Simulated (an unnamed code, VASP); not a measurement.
CrPRh in VASP and in the unnamed code

INCAR

```
  PREC = Accurate
  ENCUT = 500
  EDIFF = 1E-6
  ISMEAR = -1
  SIGMA = 0.1
  LREAL = F
  LASPH = T
  NELM = 120
  ALGO = Normal
  ISIF = 2
  LWAVE = F
  LCHARG = F
  GGA = PE
  NBANDS = 58
  GGA_COMPAT = F
```

KPOINTS

```
Automatic mesh
0
Gamma
  6 6 9
```

Contents of POSCAR:

```
CrPRh
1.0
    6.1756390000      0.0000000000      0.0000000000
   -3.0878200000      5.3482640000      0.0000000000
    0.0000000000      0.0000000000      3.5966520000
Rh Cr P
3 3 3
Direct
    0.2610000000      0.0000000000      0.0000000000
    0.7390000000      0.7390000000      0.0000000000
    0.0000000000      0.2610000000      0.0000000000
    0.5880000000      0.0000000000      0.5000000000
    0.4120000000      0.4120000000      0.5000000000
    0.0000000000      0.5880000000      0.5000000000
    0.0000000000      0.0000000000      0.5000000000
    0.3333000000      0.6667000000      0.0000000000
    0.6667000000      0.3333000000      0.0000000000
```

Input for the unnamed code:

```yaml
crystal:
  lattice:
    - [6.175639, 0.0, 0.0]
    - [-3.08782, 5.348264, 0.0]
    - [0.0, 0.0, 3.596652]
  atoms:
    - { symbol: Rh, position: [0.261, 0.0, 0.0] }
    - { symbol: Rh, position: [0.739, 0.739, 0.0] }
    - { symbol: Rh, position: [0.0, 0.261, 0.0] }
    - { symbol: Cr, position: [0.588, 0.0, 0.5] }
    - { symbol: Cr, position: [0.412, 0.412, 0.5] }
    - { symbol: Cr, position: [0.0, 0.588, 0.5] }
    - { symbol: P, position: [0.0, 0.0, 0.5] }
    - { symbol: P, position: [0.3333, 0.6667, 0.0] }
    - { symbol: P, position: [0.6667, 0.3333, 0.0] }
  symmetry: { tolerance: 0.0003 }
kpoints:
  mp_grid: { grid: [6, 6, 9], shift: [0, 0, 0] }
magnetization:
  spin_polarized: false
scf:
  occupations: { method: fermi_dirac }
  lower_state_search: "off"
  max_iter: 200
hamiltonian:
  pseudopotentials: { kind: paw }
  xc: pbe
basis:
  ecutwfc: 420
  fft_grid_basis: typed
output:
  forces: true
  stress: true
  eigenvalues: true
  bader: true
  populations: true
  elf: true
  write_potential: true
  volumetric_format: npy
  dos:
    e_range: [-12, 8]
    de: 0.05
    projected: { site_lists: { Cr: [Cr], P: [P], Rh: [Rh] } }
checkpoint:
  read: saved_state
```

Alike in both runs: task single point; functional PBE; k mesh 6 × 6 × 9; no spin polarisation.

|  | VASP | unnamed code |
| --- | --- | --- |
| version | VASP 6.6.1 | unnamed code |
| potentials or method | VASP PAW PBE potentials, release 64 (Rh_pv, Cr_pv, P) | PAW plane waves |
| plane-wave cutoff (eV) | 500 | 420 |
| occupations | fermi-dirac, width 0.1 eV | fermi-dirac |
| valence electrons in the cell | 96 | 108 |

The unnamed code gave:

* pressure (GPa): -7.7
* traceless stress, the component that is largest in VASP (GPa): 7.32
* rms of the force components (eV/Å): 0.283

What did VASP give for the same quantities?

Pressure (GPa): -7.8; traceless stress, the component that is largest in VASP (GPa): 7.27; rms of the force components (eV/Å): 0.282.

Atom by atom the forces differ by 0.003 eV/Å (rms over components). VASP's potentials hold 96 valence electrons a cell and the unnamed code's 108, so a difference there can come from the potentials and not from the codes. The unnamed code's warnings: structure snapped to symmetry.
